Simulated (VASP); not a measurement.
# TaC (Fm-3m) in VASP: elastic constants with PBEsol

Aim: the elastic constants of TaC with PBEsol.

Program: VASP 6.6.1. These are calculated values, not measurements. Logs are shortened: lines on timing, memory, paths and dates and some standing lists are left out, and cuts for length are marked.

### 1 The cell of the first run

Symmetry: Fm-3m, No. 225, cubic system. The conventional cell has a = 4.400 Å, b = 4.400 Å, c = 4.400 Å, α = 90.00°, β = 90.00°, γ = 90.00°. Ta (site symmetry m-3m) has 6 C at 2.20 Å within 2.9 Å. C (site symmetry m-3m) has 6 Ta at 2.20 Å within 2.9 Å.

### 2 Elastic constants, PBEsol

The input, INCAR:

```
SYSTEM = TaC
PREC = Accurate ; ENCUT = 600
EDIFF = 1E-8 ; ISMEAR = -1
SIGMA = 0.08 ; LREAL = .FALSE.
LASPH = .TRUE. ; NELM = 120
ALGO = Normal ; ISIF = 3
LWAVE = .FALSE. ; LCHARG = .FALSE.
GGA = PS ; NBANDS = 14
IBRION = 6 ; NFREE = 2
POTIM = 0.015 ; NSW = 1
GGA_COMPAT = .FALSE.
```

The input, KPOINTS:

```
Automatic mesh
0
G
  18 18 18
  0 0 0
```

The input, POSCAR:

```
TaC
1.0
    0.0000000000      2.1998370143      2.1998370143
    2.1998370143      0.0000000000      2.1998370143
    2.1998370143      2.1998370143      0.0000000000
Ta C
1 1
Direct
    0.0000000000      0.0000000000      0.0000000000
    0.5000000000      0.5000000000      0.5000000000
```

Potentials or basis: VASP PAW PBE potentials, release 64 (Ta_pv, C).

Started as:

```bash
$ cat potpaw_PBE.64/Ta_pv/POTCAR potpaw_PBE.64/C/POTCAR > POTCAR
$ mpirun -np 1 vasp_std > vasp.out
```

OUTCAR:

```text
SYSTEM = TaC
   PREC = Accurate
   ENCUT = 600
   EDIFF = 1E-8
   ISMEAR = -1
   LREAL = .FALSE.
   LASPH = .TRUE.
   NELM = 120
   ISIF = 3
   GGA = PS
   IBRION = 6
   NFREE = 2
   POTIM = 0.015
   NSW = 1

 ion  position               nearest neighbor table
   1  0.000  0.000  0.000-   2 2.20   2 2.20   2 2.20   2 2.20   2 2.20   2 2.20
   2  0.500  0.500  0.500-   1 2.20   1 2.20   1 2.20   1 2.20   1 2.20   1 2.20

  LATTYP: Found a face centered cubic cell.
 ALAT       =     4.3996740286

  Lattice vectors:

 A1 = (   0.0000000000,   2.1998370143,   2.1998370143)
 A2 = (   2.1998370143,   0.0000000000,   2.1998370143)
 A3 = (   2.1998370143,   2.1998370143,   0.0000000000)

Analysis of symmetry for initial positions (statically):
=====================================================================
 Subroutine PRICEL returns:
 Original cell was already a primitive cell.

 Routine SETGRP: Setting up the symmetry group for a
 face centered cubic supercell.

 Subroutine GETGRP returns: Found 48 space group operations
 (whereof 48 operations were pure point group operations)
 out of a pool of 48 trial point group operations.

The static configuration has the point symmetry O_h .

Analysis of symmetry for dynamics (positions and initial velocities):
=====================================================================
 Subroutine PRICEL returns:
 Original cell was already a primitive cell.

 Routine SETGRP: Setting up the symmetry group for a
 face centered cubic supercell.

 Subroutine GETGRP returns: Found 48 space group operations
 (whereof 48 operations were pure point group operations)
 out of a pool of 48 trial point group operations.

The dynamic configuration has the point symmetry O_h .

 Subroutine INISYM returns: Found 48 space group operations
 (whereof 48 operations are pure point group operations),
 and found     1 'primitive' translations

----------------------------------------------------------------------------------------

                                     Primitive cell

  volume of cell :      21.2913

  direct lattice vectors                    reciprocal lattice vectors
     0.000000000  2.199837014  2.199837014    -0.227289566  0.227289566  0.227289566
     2.199837014  0.000000000  2.199837014     0.227289566 -0.227289566  0.227289566
     2.199837014  2.199837014  0.000000000     0.227289566  0.227289566 -0.227289566

  length of vectors
     3.111039341  3.111039341  3.111039341     0.393677076  0.393677076  0.393677076

  position of ions in fractional coordinates (direct lattice)
     0.000000000  0.000000000  0.000000000
     0.500000000  0.500000000  0.500000000

  ion indices of the primitive-cell ions
   primitive index   ion index
                 1           1
                 2           2

----------------------------------------------------------------------------------------

 KPOINTS: Automatic mesh

Automatic generation of k-mesh.
 Grid dimensions read from file:
 generate k-points for:   18   18   18

 Generating k-lattice:

  Cartesian coordinates                     Fractional coordinates (reciprocal lattice)
    -0.012627198  0.012627198  0.012627198     0.055555556  0.000000000  0.000000000
     0.012627198 -0.012627198  0.012627198     0.000000000  0.055555556  0.000000000
     0.012627198  0.012627198 -0.012627198     0.000000000  0.000000000  0.055555556

  Length of vectors
     0.021870949  0.021870949  0.021870949

  Shift w.r.t. Gamma in fractional coordinates (k-lattice)
[... 108 lines left out ...]
  -------------------------------------------------------------------------------------
  Total        1.4477494      1.4477494      1.4477494      0.0000000      0.0000000     -0.0000000
  in kB      108.9437868    108.9437868    108.9437868      0.0000000      0.0000000     -0.0000000
  external PRESSURE =     108.9437868 kB  Pullay stress =       0.0000000 kB
[... 89 lines left out ...]
  FREE ENERGIE OF THE ION-ELECTRON SYSTEM (eV)
  ---------------------------------------------------
  free  energy   TOTEN  =       -23.4710359038 eV

  energy  without entropy=      -23.4563964392  energy(sigma->0) =      -23.46371617

[... ionic steps 4 to 14 ...]

--------------------------------------- Ionic step       15  -------------------------------------------

 number of electron      15.0000000 magnetization

------------------------ aborting loop because EDIFF is reached ----------------------------------------
[... 67 lines left out ...]
--------------------------------------- Ionic step       17  -------------------------------------------

 number of electron      15.0000000 magnetization

 Free energy of the ion-electron system (eV)
  ---------------------------------------------------
  ext. energy  EPLUGINS =         0.00000000
  ---------------------------------------------------
  free energy    TOTEN  =       -23.50464374 eV

  energy without entropy =      -23.48921564  energy(sigma->0) =      -23.49692969

 E-fermi :   8.6128     XC(G=0): -13.5235

 val. band max:        8.6039581187   @ k =   0.2222   0.1111   0.4444
 cond. band min:       8.6235230251   @ k =   0.0556   0.0556   0.0000
 fundamental gap:      0.0195649064
 Fermi energy:         8.6128458540

 k-point     1 :       0.0000    0.0000    0.0000
  band No.  band energies     occupation
      1     -26.2555      2.00000
      2     -26.2552      2.00000
      3     -26.2552      2.00000
      4      -6.4266      2.00000
      5       7.1824      2.00000
      6       7.1824      2.00000
      7       7.1951      2.00000
      8       8.1451      1.99424
      9       8.1784      1.99127
     10       8.1784      1.99127
     11       9.3073      0.00034
     12       9.3293      0.00026
     13      15.6855      0.00000
     14      18.6741      0.00000
[... 377 lines left out ...]
      1     -26.6632      2.00000
      2     -26.3256      2.00000
      3     -26.2853      2.00000
      4      -4.7748      2.00000
      5       3.3288      2.00000
      6       4.2953      2.00000
      7       4.6044      2.00000
      8       8.6004      1.07767
      9       9.2712      0.00053
     10       9.9948      0.00000
     11      13.6466      0.00000
     12      15.2377      0.00000
     13      17.6951      0.00000
     14      21.7263      0.00000

 [... further k-points ...]

------------------------ aborting loop because EDIFF is reached ----------------------------------------

  FORCE on cell =-STRESS in cart. coord.  units (eV):
  Direction    XX          YY          ZZ          XY          YZ          ZX
  --------------------------------------------------------------------------------------
  -------------------------------------------------------------------------------------
  Total        1.4637854      1.4471884      1.4471884     -0.0000000      0.0000000      0.0000000
  in kB      110.1504995    108.9015688    108.9015688     -0.0000000      0.0000000      0.0000000
  external PRESSURE =     109.3178790 kB  Pullay stress =       0.0000000 kB
[... 17 lines left out ...]
  FREE ENERGIE OF THE ION-ELECTRON SYSTEM (eV)
  ---------------------------------------------------
  free  energy   TOTEN  =       -23.5046437413 eV

  energy  without entropy=      -23.4892156448  energy(sigma->0) =      -23.49692969

 INTERNAL STRAIN TENSORS FROM STRAINED CELLS
 ============================================

 INTERNAL STRAIN TENSOR FOR ION    1 for displacements in x,y,z  (eV/Angst):
          X           Y           Z          XY          YZ          ZX
  --------------------------------------------------------------------------------
  x     0.00000     0.00000     0.00000     0.00000     0.00000    -0.00000
  y    -0.00000    -0.00000    -0.00000     0.00000    -0.00000    -0.00000
  z     0.00000    -0.00000     0.00000     0.00000     0.00000     0.00000

 INTERNAL STRAIN TENSORS FROM DISPLACED ATOMS
 ============================================

 INTERNAL STRAIN TENSOR FOR ION    1 for displacements in x,y,z  (eV/Angst):
          X           Y           Z          XY          YZ          ZX
  --------------------------------------------------------------------------------
  x     0.00000     0.00000     0.00000     0.00000     0.00000     0.00000
  y     0.00000     0.00000     0.00000     0.00000     0.00000     0.00000
  z     0.00000     0.00000     0.00000     0.00000     0.00000     0.00000

 INTERNAL STRAIN TENSOR FOR ION    2 for displacements in x,y,z  (eV/Angst):
          X           Y           Z          XY          YZ          ZX
  --------------------------------------------------------------------------------
  x     0.00000     0.00000     0.00000     0.00000     0.00000     0.00000
  y     0.00000     0.00000     0.00000     0.00000     0.00000     0.00000
  z     0.00000     0.00000     0.00000     0.00000     0.00000     0.00000

 Eigenvectors and eigenvalues of the dynamical matrix
 ----------------------------------------------------

   1 f  =   17.774207 THz   111.678636 2PiTHz  592.883727 cm-1    73.508180 meV
             X         Y         Z           dx          dy          dz
      0.000000  0.000000  0.000000     0.000000    0.249498    0.000000
      2.199837  2.199837  2.199837     0.000000   -0.968375    0.000000
[... 21 lines left out ...]
   6 f/i=    0.000105 THz     0.000661 2PiTHz    0.003507 cm-1     0.000435 meV
             X         Y         Z           dx          dy          dz
      0.000000  0.000000  0.000000     0.000000    0.000000    0.968375
      2.199837  2.199837  2.199837     0.000000    0.000000    0.249498

--------------------------------------------------------------------------------------------------------

 ELASTIC MODULI CONTR FROM IONIC RELAXATION (kBar)
 Direction    XX          YY          ZZ          XY          YZ          ZX
 --------------------------------------------------------------------------------
 XX           0.0000      0.0000      0.0000      0.0000      0.0000      0.0000
 YY           0.0000      0.0000      0.0000      0.0000      0.0000      0.0000
 ZZ           0.0000      0.0000      0.0000      0.0000      0.0000      0.0000
 XY           0.0000      0.0000      0.0000      0.0000      0.0000      0.0000
 YZ           0.0000      0.0000      0.0000      0.0000      0.0000      0.0000
 ZX           0.0000      0.0000      0.0000      0.0000      0.0000      0.0000
 --------------------------------------------------------------------------------

 TOTAL ELASTIC MODULI (kBar)
 Direction    XX          YY          ZZ          XY          YZ          ZX
 --------------------------------------------------------------------------------
 XX        8542.8049   1416.5250   1416.5250     -0.0000     -0.0000      0.0000
 YY        1416.5250   8542.8049   1416.5250      0.0000      0.0000      0.0000
 ZZ        1416.5250   1416.5250   8542.8049     -0.0000      0.0000      0.0000
 XY          -0.0000      0.0000     -0.0000   1804.0922      0.0000      0.0000
 YZ          -0.0000      0.0000      0.0000      0.0000   1804.0922      0.0000
 ZX           0.0000      0.0000      0.0000      0.0000      0.0000   1804.0922
 --------------------------------------------------------------------------------
```

It took 49 min on 1 thread of Intel Xeon Platinum 8488C (Sapphire Rapids), shared host; peak memory 1 GiB.

What came out:

```yaml
Elastic_constants_C11_C12_C44: 865, 153, 180 GPa
Voigt_bulk_modulus: 390 GPa
Highest_phonon_frequency_at_Γ: 593 cm⁻¹
```

Phonon frequencies in cm⁻¹ (negative: imaginary):
```
              q point        frequencies
(0.000, 0.000, 0.000)  0 0 0 593 593 593
```

Elastic tensor in Voigt notation (GPa, in the Cartesian axes of the cell as first typed):
```
865 153 153   0   0   0
153 865 153   0   0   0
153 153 865   0   0   0
  0   0   0 180   0   0
  0   0   0   0 180   0
  0   0   0   0   0 180
```

Clamped-ion elastic tensor (GPa):
```
865 153 153   0   0   0
153 865 153   0   0   0
153 153 865   0   0   0
  0   0   0 180   0   0
  0   0   0   0 180   0
  0   0   0   0   0 180
```

On the elastic constants: the cell is under a pressure of 10.9 GPa, the mean of the first three numbers on OUTCAR's first "in kB" line. VASP's IBRION = 6 tables leave the pressure out of the nine constants of the upper-left block (C11, C12, …, C33). This is a convention, and it matters only for a stressed cell: the moduli and the test of stability need the slopes of stress against strain, which include it. So 10.9 GPa was added to those nine, and the others, such as C44, are unchanged. That makes C11 865 GPa in place of 854, and the Voigt bulk modulus 390 GPa in place of 379. The table in the OUTCAR excerpt is as VASP printed it.

Caveat: the cell is under stress, which shifts elastic constants; the PAW data sets were made with another functional, which shifts forces and pressure a little; spin-orbit coupling is left out, which moves the levels of the heavy elements.
